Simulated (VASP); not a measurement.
Set up this calculation in VASP 6.6.1, as the native input.

```
Task                   : single point
Functional             : r2SCAN
Dispersion             : rVV10
Potentials or basis    : VASP PAW PBE potentials, release 64 (Rh_pv)
Cutoff                 : 550 eV
k mesh                 : 18 × 18 × 18
Occupations            : gaussian, width 0.1 eV
Spin                   : no spin polarisation
Dipole correction      : no
Further INCAR settings : ALGO = Normal; EDIFF = 1e-06; NBANDS = 14
```

Rh:

```xyz
1
Lattice="0.0000 1.9489 1.9489 1.9489 0.0000 1.9489 1.9489 1.9489 0.0000" Properties=species:S:1:pos:R:3 pbc="T T T"
Rh    0.0000    0.0000    0.0000
```

One way to write it, as run:

POSCAR

```
Rh
1.0
    0.0000000000      1.9489366664      1.9489366664
    1.9489366664      0.0000000000      1.9489366664
    1.9489366664      1.9489366664      0.0000000000
Rh
1
Direct
    0.0000000000      0.0000000000      0.0000000000
```

INCAR.step1

```
  PREC = Accurate
  ENCUT = 550
  ISMEAR = 0
  SIGMA = 0.1
  LREAL = F
  LASPH = T
  NELM = 120
  NBANDS = 14
  GGA = PE
  ALGO = Normal
  EDIFF = 1E-5
  LWAVE = T
  LCHARG = F
  GGA_COMPAT = F
```

INCAR.step2

```
  PREC = Accurate
  ENCUT = 550
  EDIFF = 1E-6
  ISMEAR = 0
  SIGMA = 0.1
  LREAL = F
  LASPH = T
  NELM = 120
  ALGO = Normal
  ISIF = 2
  LWAVE = F
  LCHARG = F
  METAGGA = R2SCAN
  LMIXTAU = T
  LUSE_VDW = T
  IVDW_NL = 2
  BPARAM = 11.95
  CPARAM = 0.0093
  NBANDS = 14
  ISTART = 1
  GGA_COMPAT = F
```

KPOINTS

```
regular mesh
0
Gamma
  18 18 18
```

Potentials or basis: VASP PAW PBE potentials, release 64 (Rh_pv).

Launch:

```bash
$ cat potpaw_PBE.64/Rh_pv/POTCAR > POTCAR
$ cp INCAR.step1 INCAR
$ mpirun -np 1 vasp_std > vasp.out
$ cp INCAR.step2 INCAR
$ mpirun -np 1 vasp_std > vasp.out
```

It gave:

| Property | Result |
| --- | --- |
| Pressure | -19.2 GPa |
| Band gap on the k mesh | zero (an odd number of electrons rules out a gap without spin polarisation) |

Caveat: the cell stands under tension; an empty level that is flat over the whole mesh can mark a ghost state of the potentials, or a narrow d or f band; the PAW data sets were made with another functional, which shifts forces and pressure a little.

Run time: 3.9 min on 1 thread of Intel Xeon 8481C, with other jobs on the host, peak memory 0.24 GiB.
